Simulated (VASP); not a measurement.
# MgSe (Fm-3m) in VASP: notebook

MgSe is run at these levels: PBE; tasks: single point.

Program: VASP 6.6.1. These are calculated values, not measurements. Logs are shortened: lines on timing, memory, paths and dates and some standing lists are left out, and cuts for length are marked.

## 1. The cell of the first run

The structure is cubic, space group Fm-3m (No. 225). Conventional cell: a = 5.451 Å, b = 5.451 Å, c = 5.451 Å, α = 90.00°, β = 90.00°, γ = 90.00°. Mg (site symmetry m-3m) has 6 Se at 2.73 Å within 3.6 Å. Within 3.6 Å of Se (site symmetry m-3m) lie 6 Mg at 2.73 Å.

## 2. Single point, PBE

INCAR

```
SYSTEM = MgSe
ALGO     = Normal         ! electronic algorithm
EDIFF    = 1E-6           ! SCF threshold, eV
ENCUT    = 600            ! plane-wave cutoff, eV
GGA      = PE             ! functional
GGA_COMPAT= .False.      
ISIF     = 2              ! what is computed and relaxed
ISMEAR   = -1             ! smearing method
LASPH    = .True.         ! aspherical terms in the spheres
LCHARG   = .False.        ! write CHGCAR
LREAL    = .False.        ! projectors in reciprocal space
LWAVE    = .False.        ! write WAVECAR
NBANDS   = 11             ! bands
NELM     = 120            ! most SCF steps
PREC     = Accurate       ! precision mode
SIGMA    = 0.02           ! smearing width, eV
```

KPOINTS

```
k-points
0
Gamma
  2 2 2
  0 0 0
```

POSCAR

```
MgSe
1.0
    0.0000000000      2.7255000000      2.7255000000
    2.7255000000      0.0000000000      2.7255000000
    2.7255000000      2.7255000000      0.0000000000
Mg Se
1 1
Direct
    0.0000000000      0.0000000000      0.0000000000
    0.5000000000      0.5000000000      0.5000000000
```

Potentials or basis: VASP PAW PBE potentials, release 64 (Mg, Se).

Launch:

```sh
$ cat potpaw_PBE.64/Mg/POTCAR potpaw_PBE.64/Se/POTCAR > POTCAR
$ mpirun -np 1 vasp_std > vasp.out
```

OUTCAR:

```text
SYSTEM = MgSe
   EDIFF = 1E-6
   ENCUT = 600
   GGA = PE
   ISIF = 2
   ISMEAR = -1
   LASPH = .True.
   LREAL = .False.
   NELM = 120
   PREC = Accurate

 ion  position               nearest neighbor table
   1  0.000  0.000  0.000-   2 2.73   2 2.73   2 2.73   2 2.73   2 2.73   2 2.73
   2  0.500  0.500  0.500-   1 2.73   1 2.73   1 2.73   1 2.73   1 2.73   1 2.73

  LATTYP: Found a face centered cubic cell.
 ALAT       =     5.4510000000

  Lattice vectors:

 A1 = (   0.0000000000,   2.7255000000,   2.7255000000)
 A2 = (   2.7255000000,   0.0000000000,   2.7255000000)
 A3 = (   2.7255000000,   2.7255000000,   0.0000000000)

Analysis of symmetry for initial positions (statically):
=====================================================================
 Subroutine PRICEL returns:
 Original cell was already a primitive cell.

 Routine SETGRP: Setting up the symmetry group for a
 face centered cubic supercell.

 Subroutine GETGRP returns: Found 48 space group operations
 (whereof 48 operations were pure point group operations)
 out of a pool of 48 trial point group operations.

The static configuration has the point symmetry O_h .

Analysis of symmetry for dynamics (positions and initial velocities):
=====================================================================
 Subroutine PRICEL returns:
 Original cell was already a primitive cell.

 Routine SETGRP: Setting up the symmetry group for a
 face centered cubic supercell.

 Subroutine GETGRP returns: Found 48 space group operations
 (whereof 48 operations were pure point group operations)
 out of a pool of 48 trial point group operations.

The dynamic configuration has the point symmetry O_h .

 Subroutine INISYM returns: Found 48 space group operations
 (whereof 48 operations are pure point group operations),
 and found     1 'primitive' translations

----------------------------------------------------------------------------------------

                                     Primitive cell

  volume of cell :      40.4919

  direct lattice vectors                    reciprocal lattice vectors
     0.000000000  2.725500000  2.725500000    -0.183452578  0.183452578  0.183452578
     2.725500000  0.000000000  2.725500000     0.183452578 -0.183452578  0.183452578
     2.725500000  2.725500000  0.000000000     0.183452578  0.183452578 -0.183452578

  length of vectors
     3.854439064  3.854439064  3.854439064     0.317749185  0.317749185  0.317749185

  position of ions in fractional coordinates (direct lattice)
     0.000000000  0.000000000  0.000000000
     0.500000000  0.500000000  0.500000000

  ion indices of the primitive-cell ions
   primitive index   ion index
                 1           1
                 2           2

----------------------------------------------------------------------------------------

 KPOINTS: k-points

Automatic generation of k-mesh.
 Grid dimensions read from file:
 generate k-points for:    2    2    2

 Generating k-lattice:

  Cartesian coordinates                     Fractional coordinates (reciprocal lattice)
    -0.091726289  0.091726289  0.091726289     0.500000000  0.000000000  0.000000000
     0.091726289 -0.091726289  0.091726289     0.000000000  0.500000000  0.000000000
     0.091726289  0.091726289 -0.091726289     0.000000000  0.000000000  0.500000000

  Length of vectors
     0.158874593  0.158874593  0.158874593

  Shift w.r.t. Gamma in fractional coordinates (k-lattice)
     0.000000000  0.000000000  0.000000000

 Subroutine IBZKPT returns following result:
 ===========================================

 Found      3 irreducible k-points:

 Following reciprocal coordinates:
            Coordinates               Weight
  0.000000  0.000000  0.000000      1.000000
  0.500000  0.000000  0.000000      4.000000
  0.500000  0.500000  0.000000      3.000000
   k-points           NKPTS =      3   k-points in BZ     NKDIM =      3   number of bands    NBANDS=     11
   number of dos      NEDOS =    301   number of ions     NIONS =      2
   total plane-waves  NPLWV =  32768
   dimension x,y,z NGX =    32 NGY =   32 NGZ =   32
   dimension x,y,z NGXF=    64 NGYF=   64 NGZF=   64
   ions per type =               1   1
   NGX,Y,Z   is equivalent  to a cutoff of  13.80, 13.80, 13.80 a.u.
   NGXF,Y,Z  is equivalent  to a cutoff of  27.60, 27.60, 27.60 a.u.
 SYSTEM =  MgSe
   PREC   = accura    normal or accurate (medium, high low for compatibility)
   ISTART =      0    job   : 0-new  1-cont  2-samecut
   ICHARG =      2    charge: 1-file 2-atom 10-const
   ISPIN  =      1    spin polarized calculation?
   LNONCOLLINEAR =      F non collinear calculations
   LSORBIT =      F    spin-orbit coupling
   LASPH  =      T    aspherical Exc in radial PAW
   ENCUT  =  600.0 eV  44.10 Ry    6.64 a.u.   7.70  7.70  7.70*2*pi/ulx,y,z
   NELM   =    120;   NELMIN=  2; NELMDL= -5     # of ELM steps
   EDIFF  = 0.1E-05   stopping-criterion for ELM
   LREAL  =      F    real-space projection
   EDIFFG = 0.1E-04   stopping-criterion for IOM
   NSW    =      0    number of steps for IOM
   IBRION =     -1    ionic relax: 0-MD 1-quasi-New 2-CG
   NFREE  =      0    steps in history (QN), initial steepest desc. (CG)
   ISIF   =      2    stress and relaxation
   ISYM   =      2    0-nonsym 1-usesym 2-fastsym
   POTIM  = 0.5000    time-step for ionic-motion
   TEBEG  =    0.0;   TEEND  =   0.0 temperature during run
   PSTRESS=    0.0 pullay stress
   NELECT =       8.0000    total number of electrons
   NUPDOWN=      -1.0000    fix difference up-down
   EMIN   =  10.00;   EMAX   =-10.00  energy-range for DOS
   EFERMI =   0.00;   METHOD = LEGACY
   ISMEAR =    -1;   SIGMA  =   0.02  broadening in eV -4-tet -1-fermi 0-gaus
   EFERMI_NEDOS =   21; number of points for ismear=-14 and -15
   IALGO  =     38    algorithm
   IMIX   =      4    mixing-type and parameters
     AMIX     =   0.40;   BMIX     =  1.00
     AMIX_MAG =   1.60;   BMIX_MAG =  1.00
  volume/ion in A,a.u.               =      20.25       136.63
  Fermi-wavevector in a.u.,A,eV,Ry     =   0.953488  1.801831 12.369596  0.909140
  Thomas-Fermi vector in A             =   2.082148
   LORBIT       =      0    0 simple, 1 ext, 2 COOP (PROOUT), +10 PAW based schemes
   GGA     = PE    functional components
   LHFCALC =     F    Hartree Fock is set to
   AEXX    =    0.0000 exact exchange contribution
   IVDW    =     0    specifies the selected vdW correction
   LEPSILON=     F    determine dielectric tensor
   LRPA    =     F    only Hartree local field effects (RPA)
 non-spin polarized calculation
  energy-cutoff  :      600.00
  volume of cell :       40.49
 maximum number of plane-waves:      1363
 NGX is ok and might be reduce to    32
   NGX = 15   NGY = 15   NGZ = 15

 number of electron       8.0000000 magnetization

 Free energy of the ion-electron system (eV)
  ---------------------------------------------------
  ext. energy  EPLUGINS =         0.00000000
  ---------------------------------------------------
  free energy    TOTEN  =        -5.83530951 eV

  energy without entropy =       -5.83530951  energy(sigma->0) =       -5.83530951

 E-fermi :   4.0764     XC(G=0):  -9.3548

 val. band max:        3.6096198620   @ k =   0.0000   0.0000   0.0000
 cond. band min:       5.0580125758   @ k =   0.5000   0.5000   0.0000
 fundamental gap:      1.4483927138
 Fermi energy:         4.0763850244

 k-point     1 :       0.0000    0.0000    0.0000
  band No.  band energies     occupation
      1      -9.3018      2.00000
      2       3.6096      2.00000
      3       3.6096      2.00000
      4       3.6096      2.00000
      5       6.0650      0.00000
      6      10.7732      0.00000
      7      10.7732      0.00000
      8      10.7732      0.00000
      9      13.3205      0.00000
     10      13.3205      0.00000
     11      14.4109      0.00000

 k-point     2 :       0.5000    0.0000    0.0000
  band No.  band energies     occupation
      1      -8.1140      2.00000
      2      -1.5190      2.00000
      3       3.0101      2.00000
      4       3.0101      2.00000
      5       7.2575      0.00000
      6       9.3950      0.00000
      7       9.3950      0.00000
      8      11.9174      0.00000
      9      15.0163      0.00000
     10      17.2335      0.00000
     11      17.2336      0.00000

 k-point     3 :       0.5000    0.5000    0.0000
  band No.  band energies     occupation
      1      -7.7720      2.00000
      2      -0.7930      2.00000
      3       1.7451      2.00000
      4       1.7451      2.00000
      5       5.0580      0.00000
      6       7.3455      0.00000
      7      15.3705      0.00000
      8      15.5924      0.00000
      9      15.5924      0.00000
     10      15.9853      0.00000
     11      19.3383      0.00000

------------------------ aborting loop because EDIFF is reached ----------------------------------------

  FORCE on cell =-STRESS in cart. coord.  units (eV):
  Direction    XX          YY          ZZ          XY          YZ          ZX
  --------------------------------------------------------------------------------------
  -------------------------------------------------------------------------------------
  Total        2.1860309      2.1860309      2.1860309      0.0000000      0.0000000      0.0000000
  in kB       86.4964591     86.4964591     86.4964591      0.0000000      0.0000000      0.0000000
  external PRESSURE =      86.4964591 kB  Pullay stress =       0.0000000 kB

 VOLUME and BASIS-vectors are now :
 -----------------------------------------------------------------------------
  energy-cutoff  :      600.00
  volume of cell :       40.49
      direct lattice vectors                 reciprocal lattice vectors
     0.000000000  2.725500000  2.725500000    -0.183452578  0.183452578  0.183452578
     2.725500000  0.000000000  2.725500000     0.183452578 -0.183452578  0.183452578
     2.725500000  2.725500000  0.000000000     0.183452578  0.183452578 -0.183452578

 POSITION                                       TOTAL-FORCE (eV/Angst)
 -----------------------------------------------------------------------------------
      0.00000      0.00000      0.00000        -0.000000     -0.000000      0.000000
      2.72550      2.72550      2.72550         0.000000      0.000000     -0.000000
 -----------------------------------------------------------------------------------
    total drift:                               -0.000000     -0.000000      0.000000

  FREE ENERGIE OF THE ION-ELECTRON SYSTEM (eV)
  ---------------------------------------------------
  free  energy   TOTEN  =        -5.8353095073 eV

  energy  without entropy=       -5.8353095072  energy(sigma->0) =       -5.83530951
```

Wall time 4.1 s (1 thread of Intel Xeon Platinum 8488C (Sapphire Rapids), shared host); peak memory 0.16 GiB.

Results:

```yaml
Free_energy: -5.8353 eV
Pressure: 8.6 GPa
Band_gap_on_the_k_mesh: 1.45 eV, indirect (least direct gap 2.46 eV)
```

Levels at points of the mesh, in eV from the valence-band top:
```tsv
k point	band 1	band 2	band 3	band 4	band 5	band 6	band 7	band 8	band 9
(0.00, 0.00, 0.00)	-12.91	0.00	0.00	0.00	2.46	7.16	7.16	7.16	9.71
(0.50, 0.00, 0.00)	-11.72	-5.13	-0.60	-0.60	3.65	5.79	5.79	8.31	11.41
(0.50, 0.50, 0.00)	-11.38	-4.40	-1.86	-1.86	1.45	3.74	11.76	11.98	11.98
```

Caveat: the k points lie up to 1.00 Å⁻¹ apart. A hybrid or GW would open this gap; PBE tends to underestimate it.

## 3. Single point, PBE

INCAR

```
SYSTEM = MgSe
ALGO = Normal
EDIFF = 1E-6
ENCUT = 600
GGA = PE
GGA_COMPAT = .False.
ISIF = 2
ISMEAR = -1
LASPH = .True.
LCHARG = .False.
LREAL = .False.
LWAVE = .False.
NBANDS = 11
NELM = 120
PREC = Accurate
SIGMA = 0.02
```

KPOINTS

```
k-points
0
Gamma
  4 4 4
  0 0 0
```

POSCAR is that of step 2.

Potentials or basis: VASP PAW PBE potentials, release 64 (Mg, Se).

Launch:

```sh
$ cat potpaw_PBE.64/Mg/POTCAR potpaw_PBE.64/Se/POTCAR > POTCAR
$ mpirun -np 1 vasp_std > vasp.out
```

It took 5.2 s on 1 thread of Intel Xeon Platinum 8488C (Sapphire Rapids), shared host; peak memory 0.17 GiB.

The run converged. Its results:

| Item | Value |
| --- | --- |
| Free energy | -7.4129 eV |
| Pressure | 2.3 GPa |
| Band gap on the k mesh | 1.77 eV, indirect (least direct gap 2.58 eV) |

Levels at points of the mesh, in eV from the valence-band top:
| k point | band 2 | band 3 | band 4 | band 5 | band 6 | band 7 |
| --- | --- | --- | --- | --- | --- | --- |
| (0.00, 0.00, 0.00) | 0.00 | 0.00 | 0.00 | 2.58 | 7.39 | 7.39 |
| (0.50, 0.00, 0.00) | -4.97 | -0.58 | -0.58 | 3.81 | 6.07 | 6.07 |
| (0.50, 0.50, 0.00) | -4.28 | -1.79 | -1.79 | 1.77 | 3.94 | 11.75 |

Caveat: the k points lie up to 0.50 Å⁻¹ apart. A k mesh can miss the band edges.

## 4. Single point, PBE

INCAR

```
SYSTEM = MgSe
  PREC = Accurate
  ENCUT = 600
  EDIFF = 1E-6
  ISMEAR = -1
  SIGMA = 0.02
  LREAL = .False.
  LASPH = .True.
  NELM = 120
  ALGO = Normal
  ISIF = 2
  LWAVE = .False.
  LCHARG = .True.
  GGA = PE
  LELF = .True.
  LVHAR = .True.
  NBANDS = 11
  GGA_COMPAT = .False.
```

KPOINTS

```
regular mesh
0
Gamma
  6 6 6
  0 0 0
```

POSCAR is that of step 3.

Launch:

```sh
$ cat potpaw_PBE.64/Mg/POTCAR potpaw_PBE.64/Se/POTCAR > POTCAR
$ mpirun -np 1 vasp_std > vasp.out
```

Wall time 8.2 s (1 thread of Intel Xeon Platinum 8488C (Sapphire Rapids), shared host); peak memory 0.17 GiB.

Results (log left out):

```
Free energy            : -7.4786 eV
Pressure               : 1.9 GPa
Band gap on the k mesh : 1.80 eV, indirect (least direct gap 2.60 eV)
```

Levels at points of the mesh, in eV from the valence-band top:
| k point | band 1 | band 2 | band 3 | band 4 | band 5 | band 6 | band 7 | band 8 | band 9 |
| --- | --- | --- | --- | --- | --- | --- | --- | --- | --- |
| (0.00, 0.00, 0.00) | -12.94 | 0.00 | 0.00 | 0.00 | 2.60 | 7.41 | 7.41 | 7.41 | 9.97 |
| (0.50, 0.00, 0.00) | -11.82 | -4.95 | -0.58 | -0.58 | 3.82 | 6.10 | 6.10 | 8.62 | 11.45 |
| (0.50, 0.50, 0.00) | -11.50 | -4.27 | -1.79 | -1.79 | 1.80 | 3.96 | 11.75 | 12.18 | 12.18 |

A k mesh can miss the band edges. A hybrid or GW would open this gap; PBE tends to underestimate it.

## 5. Overview

| k mesh | gap on the mesh (eV) | pressure (GPa) |
| --- | --- | --- |
| 2 × 2 × 2 | 1.45 | 8.6 |
| 4 × 4 × 4 | 1.77 | 2.3 |
| 6 × 6 × 6 | 1.80 | 1.9 |

Alike in all rows: task single point; level PBE; potentials or basis VASP PAW PBE potentials, release 64 (Mg, Se); no spin polarisation; cell as given; cutoff (eV) 600; smearing fermi-dirac 0.02 eV.

Caveats: some runs use coarse meshes.

Total energies depend on the potentials used, so only differences within one code and one set of settings carry meaning.
